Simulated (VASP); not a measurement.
# KCmS2 (R-3m) in VASP: notebook

The runs below take KCmS2 through single point, with PBE+U.

Program: VASP 6.6.1. These are calculated values, not measurements. Logs are shortened: lines on timing, memory, paths and dates and some standing lists are left out, and cuts for length are marked.

**1. The cell of the first run**

Symmetry: R-3m, No. 166, trigonal system. Conventional cell: a = 4.258 Å, b = 4.258 Å, c = 23.186 Å, α = 90.00°, β = 90.00°, γ = 120.00°. Within 4.4 Å of K (site symmetry -3m) lie 6 S at 3.38 Å and 6 K at 4.26 Å. Within 3.8 Å of Cm (site symmetry -3m) lie 6 S at 2.90 Å. Within 4.0 Å of S (site symmetry 3m) lie 3 Cm at 2.90 Å and 3 K at 3.38 Å and 3 S at 3.95 Å.

**2. Single point, PBE+U, collinear spin**

The input, INCAR:

```
SYSTEM = KCmS2
ALGO = Normal ; EDIFF = 1E-6
ENCUT = 520 ; GGA = PE
ISIF = 2 ; ISMEAR = 0
ISPIN = 2 ; LASPH = .TRUE.
LCHARG = .FALSE. ; LDAU = .TRUE.
LDAUJ = 0 0 0 ; LDAUL = -1 3 -1
LDAUPRINT = 1 ; LDAUTYPE = 2
LDAUU = 0 4 0 ; LMAXMIX = 6
LORBIT = 11 ; LREAL = .FALSE.
LWAVE = .FALSE. ; MAGMOM = 0 7 0 0
NBANDS = 32 ; NELM = 150
PREC = Accurate ; SIGMA = 0.05
```

The input, KPOINTS:

```
k-points
0
G
  6 6 6
  0 0 0
```

The input, POSCAR:

```
KCmS2
1.0
    2.1288496636      1.2290919263      7.7285366431
   -2.1288496636      1.2290919263      7.7285366431
    0.0000000000     -2.4581838527      7.7285366431
K Cm S
1 1 2
Direct
    0.5000000000      0.5000000000      0.5000000000
    0.0000000000      0.0000000000      0.0000000000
    0.2667000000      0.2667000000      0.2667000000
    0.7333000000      0.7333000000      0.7333000000
```

Potentials or basis: VASP PAW PBE potentials, release 64 (K_sv, Cm, S).

On the command line:

```sh
cat potpaw_PBE.64/K_sv/POTCAR potpaw_PBE.64/Cm/POTCAR potpaw_PBE.64/S/POTCAR > POTCAR
mpirun -np 1 vasp_std > vasp.out
```

OUTCAR:

```text
SYSTEM = KCmS2
   EDIFF = 1E-6
   ENCUT = 520
   GGA = PE
   ISIF = 2
   ISMEAR = 0
   ISPIN = 2
   LASPH = .TRUE.
   LORBIT = 11
   LREAL = .FALSE.
   NELM = 150
   PREC = Accurate

 ion  position               nearest neighbor table
   1  0.500  0.500  0.500-
   2  0.000  0.000  0.000-   4 2.90   3 2.90   4 2.90   4 2.90   3 2.90   3 2.90
   3  0.267  0.267  0.267-   2 2.90   2 2.90   2 2.90
   4  0.733  0.733  0.733-   2 2.90   2 2.90   2 2.90

  LATTYP: Found a trigonal (rhomboedric) cell.
 ALAT       =     8.1100521883
 COS(alpha) =     0.8621925539

  Lattice vectors:

 A1 = (   2.1288496636,   1.2290919263,   7.7285366431)
 A2 = (  -2.1288496636,   1.2290919263,   7.7285366431)
 A3 = (   0.0000000000,  -2.4581838527,   7.7285366431)

Analysis of symmetry for initial positions (statically):
=====================================================================
 Subroutine PRICEL returns:
 Original cell was already a primitive cell.

 Routine SETGRP: Setting up the symmetry group for a
 trigonal (rhombohedral) supercell.

 Subroutine GETGRP returns: Found 12 space group operations
 (whereof 12 operations were pure point group operations)
 out of a pool of 12 trial point group operations.

The static configuration has the point symmetry D_3d.

Analysis of symmetry for dynamics (positions and initial velocities):
=====================================================================
 Subroutine PRICEL returns:
 Original cell was already a primitive cell.

 Routine SETGRP: Setting up the symmetry group for a
 trigonal (rhombohedral) supercell.

 Subroutine GETGRP returns: Found 12 space group operations
 (whereof 12 operations were pure point group operations)
 out of a pool of 12 trial point group operations.

The dynamic configuration has the point symmetry D_3d.

Analysis of structural, dynamic, and magnetic symmetry:
=====================================================================
 Subroutine PRICEL returns:
 Original cell was already a primitive cell.

 Routine SETGRP: Setting up the symmetry group for a
 trigonal (rhombohedral) supercell.

 Subroutine GETGRP returns: Found 12 space group operations
 (whereof 12 operations were pure point group operations)
 out of a pool of 12 trial point group operations.

The overall configuration has the point symmetry D_3d.

 Subroutine INISYM returns: Found 12 space group operations
 (whereof 12 operations are pure point group operations),
 and found     1 'primitive' translations

----------------------------------------------------------------------------------------

                                     Primitive cell

  volume of cell :     121.3327

  direct lattice vectors                    reciprocal lattice vectors
     2.128849664  1.229091926  7.728536643     0.234868628  0.135601466  0.043130200
[... 129 lines left out ...]
 maximum number of plane-waves:      3292
   NGX = 31   NGY = 31   NGZ = 31

atom =   2  type =  2  l = 3

 onsite density matrix

spin component  1

  0.9946  0.0000 -0.0000 -0.0031  0.0000 -0.0000  0.0000
  0.0000  0.9943 -0.0000 -0.0000  0.0006 -0.0000  0.0000
 -0.0000 -0.0000  0.9924 -0.0000  0.0000  0.0006 -0.0000
 -0.0031 -0.0000 -0.0000  0.9935  0.0000 -0.0000  0.0000
  0.0000  0.0006  0.0000  0.0000  0.9924 -0.0000 -0.0000
 -0.0000 -0.0000  0.0006 -0.0000 -0.0000  0.9943 -0.0000
  0.0000  0.0000 -0.0000  0.0000 -0.0000 -0.0000  0.9920

spin component  2

  0.0151  0.0000 -0.0000 -0.0125  0.0000 -0.0000  0.0000
  0.0000  0.0168  0.0000 -0.0000  0.0039 -0.0000  0.0000
 -0.0000  0.0000  0.0067 -0.0000  0.0000  0.0039  0.0000
 -0.0125 -0.0000 -0.0000  0.0106 -0.0000 -0.0000  0.0000
  0.0000  0.0039  0.0000 -0.0000  0.0067 -0.0000 -0.0000
 -0.0000 -0.0000  0.0039 -0.0000 -0.0000  0.0168 -0.0000
  0.0000  0.0000  0.0000  0.0000 -0.0000 -0.0000  0.0066

 occupancies and eigenvectors

  o =  0.0002  v =  0.0000  0.0000  0.0000  0.0000  0.0000  0.0000  0.0000 -0.6413 -0.0000  0.0000 -0.7673  0.0000 -0.0000 -0.0000      0.0000  0.0000  0.0000  0.0000  0.0000  0.0000  0.0000  0.0000  0.0000  0.0000  0.0000  0.0000  0.0000  0.0000
  o =  0.0054  v =  0.0000  0.0000  0.0000  0.0000  0.0000  0.0000  0.0000  0.0000 -0.0000  0.9452  0.0000  0.0000 -0.3265 -0.0000      0.0000  0.0000  0.0000  0.0000  0.0000  0.0000  0.0000  0.0000  0.0000  0.0000  0.0000  0.0000  0.0000  0.0000
  o =  0.0054  v =  0.0000  0.0000  0.0000  0.0000  0.0000  0.0000  0.0000 -0.0000 -0.3265 -0.0000  0.0000  0.9452  0.0000  0.0000      0.0000  0.0000  0.0000  0.0000  0.0000  0.0000  0.0000  0.0000  0.0000  0.0000  0.0000  0.0000  0.0000  0.0000
  o =  0.0066  v =  0.0000  0.0000  0.0000  0.0000  0.0000  0.0000  0.0000 -0.0000 -0.0000 -0.0000  0.0000  0.0000  0.0000 -1.0000      0.0000  0.0000  0.0000  0.0000  0.0000  0.0000  0.0000  0.0000  0.0000  0.0000  0.0000  0.0000  0.0000  0.0000
  o =  0.0182  v =  0.0000  0.0000  0.0000  0.0000  0.0000  0.0000  0.0000  0.0000  0.9452 -0.0000  0.0000  0.3265 -0.0000  0.0000      0.0000  0.0000  0.0000  0.0000  0.0000  0.0000  0.0000  0.0000  0.0000  0.0000  0.0000  0.0000  0.0000  0.0000
  o =  0.0182  v =  0.0000  0.0000  0.0000  0.0000  0.0000  0.0000  0.0000  0.0000 -0.0000 -0.3265 -0.0000 -0.0000 -0.9452  0.0000      0.0000  0.0000  0.0000  0.0000  0.0000  0.0000  0.0000  0.0000  0.0000  0.0000  0.0000  0.0000  0.0000  0.0000
  o =  0.0256  v =  0.0000  0.0000  0.0000  0.0000  0.0000  0.0000  0.0000 -0.7673 -0.0000 -0.0000  0.6413 -0.0000 -0.0000  0.0000      0.0000  0.0000  0.0000  0.0000  0.0000  0.0000  0.0000  0.0000  0.0000  0.0000  0.0000  0.0000  0.0000  0.0000
  o =  0.9909  v = -0.6434 -0.0000 -0.0000 -0.7656  0.0000 -0.0000 -0.0000  0.0000  0.0000  0.0000  0.0000  0.0000  0.0000  0.0000      0.0000  0.0000  0.0000  0.0000  0.0000  0.0000  0.0000  0.0000  0.0000  0.0000  0.0000  0.0000  0.0000  0.0000
  o =  0.9920  v =  0.0000 -0.0000  0.0000  0.0000  0.0000  0.0000  1.0000  0.0000  0.0000  0.0000  0.0000  0.0000  0.0000  0.0000      0.0000  0.0000  0.0000  0.0000  0.0000  0.0000  0.0000  0.0000  0.0000  0.0000  0.0000  0.0000  0.0000  0.0000
  o =  0.9922  v = -0.0000 -0.0000  0.9629 -0.0000  0.0000 -0.2700 -0.0000  0.0000  0.0000  0.0000  0.0000  0.0000  0.0000  0.0000      0.0000  0.0000  0.0000  0.0000  0.0000  0.0000  0.0000  0.0000  0.0000  0.0000  0.0000  0.0000  0.0000  0.0000
  o =  0.9922  v = -0.0000  0.2700  0.0000 -0.0000 -0.9629 -0.0000  0.0000  0.0000  0.0000  0.0000  0.0000  0.0000  0.0000  0.0000      0.0000  0.0000  0.0000  0.0000  0.0000  0.0000  0.0000  0.0000  0.0000  0.0000  0.0000  0.0000  0.0000  0.0000
  o =  0.9945  v = -0.0000  0.9629  0.0000 -0.0000  0.2700  0.0000  0.0000  0.0000  0.0000  0.0000  0.0000  0.0000  0.0000  0.0000      0.0000  0.0000  0.0000  0.0000  0.0000  0.0000  0.0000  0.0000  0.0000  0.0000  0.0000  0.0000  0.0000  0.0000
  o =  0.9945  v = -0.0000 -0.0000  0.2700 -0.0000 -0.0000  0.9629 -0.0000  0.0000  0.0000  0.0000  0.0000  0.0000  0.0000  0.0000      0.0000  0.0000  0.0000  0.0000  0.0000  0.0000  0.0000  0.0000  0.0000  0.0000  0.0000  0.0000  0.0000  0.0000
  o =  0.9972  v = -0.7656 -0.0000  0.0000  0.6434 -0.0000 -0.0000 -0.0000  0.0000  0.0000  0.0000  0.0000  0.0000  0.0000  0.0000      0.0000  0.0000  0.0000  0.0000  0.0000  0.0000  0.0000  0.0000  0.0000  0.0000  0.0000  0.0000  0.0000  0.0000

 number of electron      39.0000000 magnetization       7.0000202

 Free energy of the ion-electron system (eV)
  ---------------------------------------------------
  ext. energy  EPLUGINS =         0.00000000
  ---------------------------------------------------
  free energy    TOTEN  =       -33.58711900 eV

  energy without entropy =      -33.58711900  energy(sigma->0) =      -33.58711900

 E-fermi :   2.9463     XC(G=0):  -8.5418

 val. band max:        2.6886069652   @ k =   0.0000   0.0000   0.0000
 cond. band min:       4.6960074043   @ k =   0.5000   0.5000  -0.0000
 fundamental gap:      2.0074004391
 Fermi energy:         2.9463367764

 spin component 1

 k-point     1 :       0.0000    0.0000    0.0000
  band No.  band energies     occupation
      1     -48.5741      1.00000
      2     -26.8355      1.00000
      3     -18.4054      1.00000
      4     -18.2316      1.00000
      5     -18.2316      1.00000
      6     -10.3393      1.00000
[... 1625 lines left out ...]
     30       9.6492      0.00000
     31      10.0680      0.00000

 [... further k-points ...]

 [bands above 31 left out]

------------------------ aborting loop because EDIFF is reached ----------------------------------------

  FORCE on cell =-STRESS in cart. coord.  units (eV):
  Direction    XX          YY          ZZ          XY          YZ          ZX
  --------------------------------------------------------------------------------------
  -------------------------------------------------------------------------------------
  Total       -2.4069569     -2.4069569     -2.6778059     -0.0000000      0.0000000      0.0000000
  in kB      -31.7834485    -31.7834485    -35.3599620     -0.0000000      0.0000000      0.0000000
  external PRESSURE =     -32.9756196 kB  Pullay stress =       0.0000000 kB

 VOLUME and BASIS-vectors are now :
 -----------------------------------------------------------------------------
  energy-cutoff  :      520.00
  volume of cell :      121.33
      direct lattice vectors                 reciprocal lattice vectors
     2.128849664  1.229091926  7.728536643     0.234868628  0.135601466  0.043130200
    -2.128849664  1.229091926  7.728536643    -0.234868628  0.135601466  0.043130200
     0.000000000 -2.458183853  7.728536643     0.000000000 -0.271202931  0.043130200

 POSITION                                       TOTAL-FORCE (eV/Angst)
 -----------------------------------------------------------------------------------
      0.00000     -0.00000     11.59280         0.000000     -0.000000     -0.000000
      0.00000      0.00000      0.00000         0.000000     -0.000000      0.000000
      0.00000     -0.00000      6.18360         0.000000     -0.000000      0.166739
      0.00000     -0.00000     17.00201         0.000000      0.000000     -0.166739
 -----------------------------------------------------------------------------------
    total drift:                                0.000000      0.000000      0.000000

  FREE ENERGIE OF THE ION-ELECTRON SYSTEM (eV)
  ---------------------------------------------------
  free  energy   TOTEN  =       -33.5871189962 eV

  energy  without entropy=      -33.5871189962  energy(sigma->0) =      -33.58711900

 total charge

# of ion       s       p       d       f       tot
--------------------------------------------------
    1        1.957   5.577   0.023   0.000   7.556
    2        2.146   6.256   0.564   7.016  15.981
    3        1.321   2.417   0.000   0.000   3.738
    4        1.321   2.417   0.000   0.000   3.738
--------------------------------------------------
tot          6.743  16.667   0.587   7.016  31.013

 magnetization (x)

# of ion       s       p       d       f       tot
--------------------------------------------------
    1       -0.000  -0.000   0.000   0.000  -0.000
    2        0.023  -0.115   0.093   6.861   6.862
    3       -0.003  -0.039   0.000   0.000  -0.041
    4       -0.003  -0.039   0.000   0.000  -0.041
--------------------------------------------------
tot          0.018  -0.193   0.093   6.861   6.779
```

It took 13 min on 1 thread of Intel Xeon Platinum 8375C at 2.90GHz (Ice Lake), shared host; peak memory 0.78 GiB.

What came out:

```yaml
Free_energy: -33.5871 eV
Pressure: -3.3 GPa
Largest_force: 0.167 eV/Å
Band_gap_on_the_k_mesh: 2.01 eV (least direct gap 2.56 eV)
Net_moment: 7.00 μB per cell
Site_moments: K -0.00; Cm +6.86; S -0.04 μB
Valence_electrons_inside_the_program's_atomic_spheres: K 7.56; Cm 15.98; S 3.74
```

Forces on the atoms (eV/Å):
```
K    0.000  0.000  0.000
Cm   0.000  0.000  0.000
S    0.000  0.000  0.167
S    0.000  0.000 -0.167
```

Levels at points of the mesh, in eV from the valence-band top:
Spin up:
```tsv
k point	band 19	band 20	band 21	band 22	band 23	band 24	band 25	band 26	band 27	band 28
(0.00, 0.00, 0.00)	-1.80	-1.80	-0.26	0.00	0.00	2.56	3.12	3.12	3.32	5.30
(0.50, 0.00, 0.00)	-1.78	-1.58	-1.55	-0.90	-0.64	2.29	4.49	4.78	4.94	5.72
(0.50, 0.50, 0.00)	-1.73	-1.62	-1.54	-0.66	-0.60	2.01	4.24	4.92	5.04	5.27
(0.50, 0.50, 0.50)	-1.77	-1.77	-0.91	-0.07	-0.07	2.92	3.16	3.16	4.32	4.94
```
Spin down:
| k point | band 13 | band 14 | band 15 | band 16 | band 17 | band 18 | band 19 | band 20 |
| --- | --- | --- | --- | --- | --- | --- | --- | --- |
| (0.00, 0.00, 0.00) | -1.61 | -0.75 | -0.46 | -0.46 | 2.82 | 3.67 | 3.90 | 3.90 |
| (0.50, 0.00, 0.00) | -1.43 | -1.43 | -1.11 | -0.86 | 3.06 | 3.61 | 3.71 | 3.74 |
| (0.50, 0.50, 0.00) | -1.46 | -1.43 | -0.91 | -0.82 | 2.64 | 3.60 | 3.74 | 3.79 |
| (0.50, 0.50, 0.50) | -1.58 | -1.36 | -0.53 | -0.53 | 3.49 | 3.64 | 3.89 | 3.89 |

Eigenvalues of the final occupation matrices:
```
    site  spin  trace                         eigenvalues
site 2 f     1   6.95  0.99 0.99 0.99 0.99 0.99 0.99 1.00
site 2 f     2   0.08  0.00 0.01 0.01 0.01 0.02 0.02 0.03
```

Caveat: the magnetic or orbital state may not be the lowest; the cell stands under tension; spin-orbit coupling is left out, which moves the levels of the heavy elements. A k mesh can miss the band edges.

**3. Single point, PBE+U, non-collinear spin, typed start, spin-orbit coupling**

This run uses another cell than the first one, of 27.52 Å³/atom.

The input, INCAR:

```
ALGO = Normal ; EDIFF = 1E-6
ENCUT = 500 ; GGA = PE
GGA_COMPAT = F ; ISIF = 2
ISMEAR = 0 ; LASPH = T
LCHARG = F ; LDAU = T
LDAUJ = 0 0 0 ; LDAUL = -1 3 -1
LDAUPRINT = 1 ; LDAUTYPE = 2
LDAUU = 0 4 0 ; LMAXMIX = 6
LORBIT = 11 ; LORBMOM = T
LREAL = F ; LSORBIT = T
LWAVE = F ; MAGMOM = 0 0 0 4.041 4.041 4.041 0 0 0 0 0 0
NBANDS = 53 ; NELM = 200
PREC = Accurate ; SIGMA = 0.05
```

The input, KPOINTS:

```
k-points
0
Gamma
  4 4 4
```

The input, POSCAR:

```
KCmS2
1.0
    2.0732791663      1.1970082848      7.3925838959
   -2.0732791663      1.1970082848      7.3925838959
    0.0000000000     -2.3940165695      7.3925838959
K Cm S
1 1 2
Direct
    0.5000000000      0.5000000000      0.5000000000
    0.0000000000      0.0000000000      0.0000000000
    0.2648300345      0.2648300345      0.2648300345
    0.7351699655      0.7351699655      0.7351699655
```

Potentials or basis: VASP PAW PBE potentials, release 64 (K_sv, Cm, S).

On the command line:

```sh
cat potpaw_PBE.64/K_sv/POTCAR potpaw_PBE.64/Cm/POTCAR potpaw_PBE.64/S/POTCAR > POTCAR
mpirun -np 1 vasp_ncl > vasp.out
```

It took 71 min on 1 thread of Intel Xeon 8259CL, shared host; peak memory 1.4 GiB.

Results (log left out):

* Free energy: -37.6078 eV
* Pressure: 0.2 GPa
* Largest force: 0.028 eV/Å
* Net moment: 6.68 μB per cell
* Valence electrons inside the program's atomic spheres: K 7.57; Cm 16.95; S 3.77

Forces on the atoms (eV/Å):
```
K    0.000  0.000  0.000
Cm   0.000  0.000  0.000
S    0.001  0.000 -0.028
S   -0.001  0.000  0.028
```

Stress tensor (GPa, compression positive):
```
0.29 0.00 0.00
0.00 0.30 0.00
0.00 0.00 0.08
```

Moments on the atoms (μB; x, y, z):
```
K    0.00  0.00  0.00
Cm   3.86  3.86  3.85
S   -0.02 -0.02 -0.02
S   -0.02 -0.02 -0.02
```

Caveat: the k points lie up to 0.44 Å⁻¹ apart; the magnetic or orbital state may not be the lowest. The state reached can hang on the start; a lower one may exist.
